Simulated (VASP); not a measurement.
Wanted: the native input for a VASP 6.6.1 run.

```yaml
Task: relaxation of the atoms
Functional: PBE
Potentials_or_basis: VASP PAW PBE potentials, release 64 (Fe, Si)
Cutoff: 520 eV
k_mesh: 8 × 8 × 8
Occupations: gaussian, width 0.01 eV
Spin: no spin polarisation
Dipole_correction: no
Further_INCAR_settings: ALGO = Normal; EDIFF = 1e-07; IBRION = 2; EDIFFG = -0.01; NSW = 50
```

The structure of FeSi lies in POSCAR:

```
FeSi
1.0
    4.3569590619      0.0000000000      0.0000000000
    0.0000000000      4.3569590619      0.0000000000
    0.0000000000      0.0000000000      4.3569590619
Fe Si
4 4
Direct
    0.1373433321      0.1373433321      0.1373433321
    0.3626566679      0.8626566679      0.6373433321
    0.6373433321      0.3626566679      0.8626566679
    0.8626566679      0.6373433321      0.3626566679
    0.8413344480      0.8413344480      0.8413344480
    0.6586655520      0.1586655520      0.3413344480
    0.3413344480      0.6586655520      0.1586655520
    0.1586655520      0.3413344480      0.6586655520
```

The input as run:

INCAR

```
SYSTEM = FeSi
PREC = Accurate
ENCUT = 520
EDIFF = 1E-7
ISMEAR = 0
SIGMA = 0.01
LREAL = .False.
LASPH = .True.
NELM = 100
ALGO = Normal
ISIF = 2
LWAVE = .False.
LCHARG = .False.
GGA = PE
IBRION = 2
NSW = 50
EDIFFG = -0.01
```

KPOINTS

```
regular mesh
0
Gamma
  8 8 8
  0 0 0
```

Potentials or basis: VASP PAW PBE potentials, release 64 (Fe, Si).

The run is started by

```console
$ cat potpaw_PBE.64/Fe/POTCAR potpaw_PBE.64/Si/POTCAR > POTCAR
$ mpirun -np 1 vasp_std > vasp.out
```

It gave:

```yaml
Energy_gained_by_relaxing: 0.5 meV/atom
Ionic_steps: 3
Pressure_after_relaxing: 15.8 GPa
Band_gap_on_the_k_mesh: 0.15 eV (least direct gap 0.17 eV)
```

Wall time 2.2 min on 1 thread of Intel(R) Xeon(R) Processor (Emerald Rapids), with other jobs on the host, peak memory 0.24 GiB.
